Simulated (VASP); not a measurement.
# K2NiWO6 (I4/m) in VASP: single point with PBE

Aim: the single point of K2NiWO6 with PBE.

All numbers are computed with VASP 6.6.1; they aren't measurements. Logs are shortened: lines on timing, memory, paths and dates and some standing lists are left out, and cuts for length are marked.

## 1. The cell of the first run

Symmetry: I4/m, No. 87, tetragonal system. Conventional cell: a = 5.633 Å, b = 5.633 Å, c = 8.021 Å, α = 90.00°, β = 90.00°, γ = 90.00°. Within 3.1 Å of O (site symmetry m) lie 1 W at 1.94 Å and 1 Ni at 2.07 Å and 4 K at 2.66 to 3.01 Å and 8 O at 2.75 to 2.93 Å. Within 2.6 Å of O (site symmetry 4) lie 1 W at 1.97 Å and 1 Ni at 2.05 Å. W (site symmetry 4/m) has 6 O at 1.94 to 1.97 Å within 2.6 Å. Within 3.5 Å of K (site symmetry -4) lie 12 O at 2.66 to 3.01 Å and 4 Ni at 3.46 Å and 4 W at 3.46 Å. Ni (site symmetry 4/m) has 6 O at 2.05 to 2.07 Å within 2.7 Å.

## 2. Single point, PBE

INCAR reads:

```
PREC = Accurate
ENCUT = 700
EDIFF = 1E-6
ISMEAR = -1
SIGMA = 0.1
LREAL = False
LASPH = True
NELM = 120
ALGO = Normal
ISIF = 2
LWAVE = False
LCHARG = False
GGA = PE
NBANDS = 54
GGA_COMPAT = False
```

KPOINTS reads:

```
regular mesh
0
Gamma
  6 6 6
```

POSCAR reads:

```
K2NiWO6
1.0
    0.0000000000      5.6331310000      0.0000000000
    5.6331310000      0.0000000000      0.0000000000
    2.8165650000      2.8165650000     -4.0106820000
O W K Ni
6 1 2 1
Direct
    0.2270000000      0.2890000000      0.0000000000
    0.2890000000      0.7730000000      0.0000000000
    0.7730000000      0.7110000000      0.0000000000
    0.7110000000      0.2270000000      0.0000000000
    0.2550000000      0.2550000000      0.4900000000
    0.7450000000      0.7450000000      0.5100000000
    0.5000000000      0.5000000000      0.0000000000
    0.7500000000      0.2500000000      0.5000000000
    0.2500000000      0.7500000000      0.5000000000
    0.0000000000      0.0000000000      0.0000000000
```

Potentials or basis: VASP PAW PBE potentials, release 64 (O, W_sv, K_sv, Ni_sv_GW).

On the command line:

```
> cat potpaw_PBE.64/O/POTCAR potpaw_PBE.64/W_sv/POTCAR potpaw_PBE.64/K_sv/POTCAR potpaw_PBE.64/Ni_sv_GW/POTCAR > POTCAR
> mpirun -np 1 vasp_std > vasp.out
```

OUTCAR:

```text
PREC = Accurate
   ENCUT = 700
   EDIFF = 1E-6
   ISMEAR = -1
   LREAL = False
   LASPH = True
   NELM = 120
   ISIF = 2
   GGA = PE

 ion  position               nearest neighbor table
   1  0.227  0.289  0.000-   7 1.94  10 2.07   9 2.66   8 2.66
   2  0.289  0.773  0.000-   7 1.94  10 2.07   9 2.66   8 2.66
   3  0.773  0.711  0.000-   7 1.94  10 2.07   8 2.66   9 2.66
   4  0.711  0.227  0.000-   7 1.94  10 2.07   8 2.66   9 2.66
   5  0.255  0.255  0.490-   7 1.97  10 2.05   8 2.82   9 2.82   9 2.82   8 2.82
   6  0.745  0.745  0.510-   7 1.97  10 2.05   9 2.82   8 2.82   9 2.82   8 2.82
   7  0.500  0.500  0.000-   1 1.94   2 1.94   3 1.94   4 1.94   5 1.97   6 1.97   8 3.46   9 3.46
                             8 3.46   9 3.46   9 3.46   8 3.46   9 3.46   8 3.46
   8  0.750  0.250  0.500-   4 2.66   3 2.66   1 2.66   2 2.66   5 2.82   6 2.82   5 2.82   6 2.82
                             7 3.46   7 3.46   7 3.46   7 3.46
   9  0.250  0.750  0.500-   2 2.66   1 2.66   3 2.66   4 2.66   5 2.82   6 2.82   5 2.82   6 2.82
                             7 3.46   7 3.46   7 3.46   7 3.46
  10  0.000  0.000  0.000-   6 2.05   5 2.05   2 2.07   3 2.07   4 2.07   1 2.07

  LATTYP: Found a body centered tetragonal cell.
 ALAT       =     5.6331310000
 C/A-ratio  =     1.4239619139

  Lattice vectors:

 A1 = (  -2.8165650000,   2.8165660000,   4.0106820000)
 A2 = (   2.8165660000,  -2.8165650000,   4.0106820000)
 A3 = (   2.8165650000,   2.8165650000,  -4.0106820000)

Analysis of symmetry for initial positions (statically):
=====================================================================
 Subroutine PRICEL returns:
 Original cell was already a primitive cell.

 Routine SETGRP: Setting up the symmetry group for a
 body centered tetragonal supercell.

 Subroutine GETGRP returns: Found  8 space group operations
 (whereof  8 operations were pure point group operations)
 out of a pool of 16 trial point group operations.

The static configuration has the point symmetry C_4h.

Analysis of symmetry for dynamics (positions and initial velocities):
=====================================================================
 Subroutine PRICEL returns:
 Original cell was already a primitive cell.

 Routine SETGRP: Setting up the symmetry group for a
 body centered tetragonal supercell.

 Subroutine GETGRP returns: Found  8 space group operations
 (whereof  8 operations were pure point group operations)
 out of a pool of 16 trial point group operations.

The dynamic configuration has the point symmetry C_4h.

 Subroutine INISYM returns: Found  8 space group operations
 (whereof  8 operations are pure point group operations),
 and found     1 'primitive' translations

----------------------------------------------------------------------------------------

                                     Primitive cell

  volume of cell :     127.2676

  direct lattice vectors                    reciprocal lattice vectors
     0.000000000  5.633131000  0.000000000     0.000000000  0.177521169  0.124667054
     5.633131000  0.000000000  0.000000000     0.177521169  0.000000000  0.124667054
     2.816565000  2.816565000 -4.010682000     0.000000000  0.000000000 -0.249334153

  length of vectors
     5.633131000  5.633131000  5.652578783     0.216923120  0.216923120  0.249334153

  position of ions in fractional coordinates (direct lattice)
     0.227000000  0.289000000  0.000000000
     0.289000000  0.773000000  0.000000000
     0.773000000  0.711000000  0.000000000
     0.711000000  0.227000000  0.000000000
     0.255000000  0.255000000  0.490000000
     0.745000000  0.745000000  0.510000000
     0.500000000  0.500000000  0.000000000
     0.750000000  0.250000000  0.500000000
     0.250000000  0.750000000  0.500000000
     0.000000000  0.000000000  0.000000000

  ion indices of the primitive-cell ions
   primitive index   ion index
                 1           1
                 2           2
                 3           3
                 4           4
                 5           5
                 6           6
                 7           7
                 8           8
                 9           9
                10          10

----------------------------------------------------------------------------------------

 KPOINTS: regular mesh

Automatic generation of k-mesh.
 Grid dimensions read from file:
 generate k-points for:    6    6    6

 Generating k-lattice:

  Cartesian coordinates                     Fractional coordinates (reciprocal lattice)
     0.000000000  0.029586861  0.020777842     0.166666667  0.000000000  0.000000000
     0.029586861  0.000000000  0.020777842     0.000000000  0.166666667  0.000000000
     0.000000000  0.000000000 -0.041555692     0.000000000  0.000000000  0.166666667

  Length of vectors
     0.036153853  0.036153853  0.041555692

  Shift w.r.t. Gamma in fractional coordinates (k-lattice)
     0.000000000  0.000000000  0.000000000

 Subroutine IBZKPT returns following result:
 ===========================================

 Found     36 irreducible k-points:

 Following reciprocal coordinates:
            Coordinates               Weight
  0.000000  0.000000  0.000000      1.000000
  0.166667  0.000000  0.000000      8.000000
  0.333333  0.000000  0.000000      8.000000
  0.500000  0.000000  0.000000      4.000000
  0.166667  0.166667  0.000000      8.000000
  0.333333  0.166667  0.000000      8.000000
[... 16 lines left out ...]
  0.333333  0.333333  0.166667      8.000000
  0.500000  0.333333  0.166667      8.000000
 [... further k-points ...]
   k-points           NKPTS =     36   k-points in BZ     NKDIM =     36   number of bands    NBANDS=     54
   number of dos      NEDOS =    301   number of ions     NIONS =     10
   total plane-waves  NPLWV = 125000
   dimension x,y,z NGX =    50 NGY =   50 NGZ =   50
   dimension x,y,z NGXF=   100 NGYF=  100 NGZF=  100
   ions per type =               6   1   2   1
   NGX,Y,Z   is equivalent  to a cutoff of  14.76, 14.76, 14.71 a.u.
   NGXF,Y,Z  is equivalent  to a cutoff of  29.51, 29.51, 29.41 a.u.
 SYSTEM =  unknown system
   PREC   = accura    normal or accurate (medium, high low for compatibility)
   ISTART =      0    job   : 0-new  1-cont  2-samecut
   ICHARG =      2    charge: 1-file 2-atom 10-const
   ISPIN  =      1    spin polarized calculation?
   LNONCOLLINEAR =      F non collinear calculations
   LSORBIT =      F    spin-orbit coupling
   LASPH  =      T    aspherical Exc in radial PAW
   ENCUT  =  700.0 eV  51.45 Ry    7.17 a.u.  12.15 12.15 12.19*2*pi/ulx,y,z
   NELM   =    120;   NELMIN=  2; NELMDL= -5     # of ELM steps
   EDIFF  = 0.1E-05   stopping-criterion for ELM
   LREAL  =      F    real-space projection
   EDIFFG = 0.1E-04   stopping-criterion for IOM
   NSW    =      0    number of steps for IOM
   IBRION =     -1    ionic relax: 0-MD 1-quasi-New 2-CG
   NFREE  =      0    steps in history (QN), initial steepest desc. (CG)
   ISIF   =      2    stress and relaxation
   ISYM   =      2    0-nonsym 1-usesym 2-fastsym
   POTIM  = 0.5000    time-step for ionic-motion
   TEBEG  =    0.0;   TEEND  =   0.0 temperature during run
   PSTRESS=    0.0 pullay stress
   NELECT =      86.0000    total number of electrons
   NUPDOWN=      -1.0000    fix difference up-down
   EMIN   =  10.00;   EMAX   =-10.00  energy-range for DOS
   EFERMI =   0.00;   METHOD = LEGACY
   ISMEAR =    -1;   SIGMA  =   0.10  broadening in eV -4-tet -1-fermi 0-gaus
   EFERMI_NEDOS =   21; number of points for ismear=-14 and -15
   IALGO  =     38    algorithm
   IMIX   =      4    mixing-type and parameters
     AMIX     =   0.40;   BMIX     =  1.00
     AMIX_MAG =   1.60;   BMIX_MAG =  1.00
  volume/ion in A,a.u.               =      12.73        85.88
  Fermi-wavevector in a.u.,A,eV,Ry     =   1.436597  2.714775 28.079859  2.063811
  Thomas-Fermi vector in A             =   2.555768
   LORBIT       =      0    0 simple, 1 ext, 2 COOP (PROOUT), +10 PAW based schemes
   GGA     = PE    functional components
   LHFCALC =     F    Hartree Fock is set to
   AEXX    =    0.0000 exact exchange contribution
   IVDW    =     0    specifies the selected vdW correction
   LEPSILON=     F    determine dielectric tensor
   LRPA    =     F    only Hartree local field effects (RPA)
 non-spin polarized calculation
  energy-cutoff  :      700.00
  volume of cell :      127.27
 maximum number of plane-waves:      5382
 NGX is ok and might be reduce to    50
   NGX = 25   NGY = 25   NGZ = 25

 number of electron      85.9999985 magnetization

 Free energy of the ion-electron system (eV)
  ---------------------------------------------------
  ext. energy  EPLUGINS =         0.00000000
  ---------------------------------------------------
  free energy    TOTEN  =       -65.89749981 eV

  energy without entropy =      -65.63537942  energy(sigma->0) =      -65.76643961

 E-fermi :   1.7666     XC(G=0): -10.6994

 val. band max:        1.7661373794   @ k =  -0.1667   0.1667   0.0000
 cond. band min:       1.7676180237   @ k =   0.5000   0.1667  -0.1667
 fundamental gap:      0.0014806443
 Fermi energy:         1.7666122433

 k-point     1 :       0.0000    0.0000    0.0000
  band No.  band energies     occupation
      1    -102.0326      2.00000
      2     -72.9941      2.00000
      3     -62.4083      2.00000
      4     -62.3668      2.00000
      5     -62.3668      2.00000
      6     -37.1519      2.00000
[... 46 lines left out ...]
     53      10.9689      0.00000
     54      10.9747      0.00000

 k-point     2 :       0.1667    0.0000    0.0000
  band No.  band energies     occupation
      1    -102.0327      2.00000
      2     -72.9941      2.00000
      3     -62.4083      2.00000
      4     -62.3670      2.00000
      5     -62.3669      2.00000
      6     -37.1520      2.00000
[... 1246 lines left out ...]
 k-point    24 :       0.5000    0.3333    0.1667
  band No.  band energies     occupation
      1    -102.0328      2.00000
      2     -72.9941      2.00000
      3     -62.4084      2.00000
      4     -62.3670      2.00000
      5     -62.3670      2.00000
      6     -37.1521      2.00000
[... 46 lines left out ...]
     53      11.9350      0.00000
     54      12.1676      0.00000

 [... further k-points ...]

------------------------ aborting loop because EDIFF is reached ----------------------------------------

  FORCE on cell =-STRESS in cart. coord.  units (eV):
  Direction    XX          YY          ZZ          XY          YZ          ZX
  --------------------------------------------------------------------------------------
  -------------------------------------------------------------------------------------
  Total       -5.0960325     -5.0960325     -5.4147519     -0.0000009     -0.0000007     -0.0000007
  in kB      -64.1541632    -64.1541632    -68.1665347     -0.0000108     -0.0000085     -0.0000085
  external PRESSURE =     -65.4916204 kB  Pullay stress =       0.0000000 kB

 VOLUME and BASIS-vectors are now :
 -----------------------------------------------------------------------------
  energy-cutoff  :      700.00
  volume of cell :      127.27
      direct lattice vectors                 reciprocal lattice vectors
     0.000000000  5.633131000  0.000000000     0.000000000  0.177521169  0.124667054
     5.633131000  0.000000000  0.000000000     0.177521169  0.000000000  0.124667054
     2.816565000  2.816565000 -4.010682000     0.000000000  0.000000000 -0.249334153

 POSITION                                       TOTAL-FORCE (eV/Angst)
 -----------------------------------------------------------------------------------
      1.62797      1.27872      0.00000        -0.491726      0.045170     -0.000000
      4.35441      1.62797      0.00000        -0.045170     -0.491726     -0.000000
      4.00516      4.35441      0.00000         0.491726     -0.045170     -0.000000
      1.27872      4.00516      0.00000         0.045170      0.491726     -0.000000
      2.81657      2.81657     -1.96523        -0.000000     -0.000000     -0.091782
      5.63313      5.63313     -2.04545         0.000000      0.000000      0.091782
      2.81657      2.81657      0.00000         0.000000     -0.000000     -0.000000
      2.81657      5.63313     -2.00534        -0.000000     -0.000000     -0.000000
      5.63313      2.81657     -2.00534         0.000000     -0.000000     -0.000000
      0.00000      0.00000      0.00000         0.000000     -0.000000     -0.000000
 -----------------------------------------------------------------------------------
    total drift:                                0.000000     -0.000000     -0.000000

  FREE ENERGIE OF THE ION-ELECTRON SYSTEM (eV)
  ---------------------------------------------------
  free  energy   TOTEN  =       -65.8974998089 eV

  energy  without entropy=      -65.6353794204  energy(sigma->0) =      -65.76643961
```

Run time: 14 min. Hardware: 1 thread of Intel Xeon Platinum 8488C (Sapphire Rapids), shared host; peak memory 0.62 GiB.

What came out:

```
Free energy            : -65.8975 eV
Pressure               : -6.5 GPa
Largest force          : 0.494 eV/Å
Band gap on the k mesh : zero (bands 43 and 44 overlap by 0.15 eV)
```

Forces in eV/Å, atoms in the order of the input:
```
O   -0.492  0.045  0.000
O   -0.045 -0.492  0.000
O    0.492 -0.045  0.000
O    0.045  0.492  0.000
O    0.000  0.000 -0.092
O    0.000  0.000  0.092
W    0.000  0.000  0.000
K    0.000  0.000  0.000
K    0.000  0.000  0.000
Ni   0.000  0.000  0.000
```

Stress tensor (GPa, compression positive):
```
-6.42  0.00  0.00
 0.00 -6.42  0.00
 0.00  0.00 -6.82
```

Caveat: the cell stands under tension; spin-orbit coupling is left out, which moves the levels of the heavy elements; the run has no spin polarisation; semilocal functionals often make such compounds metallic where correlation or magnetic order opens a gap, which also shifts bond lengths. Spin polarisation is off, so any magnetic state and its effect on volume and gap are missing.
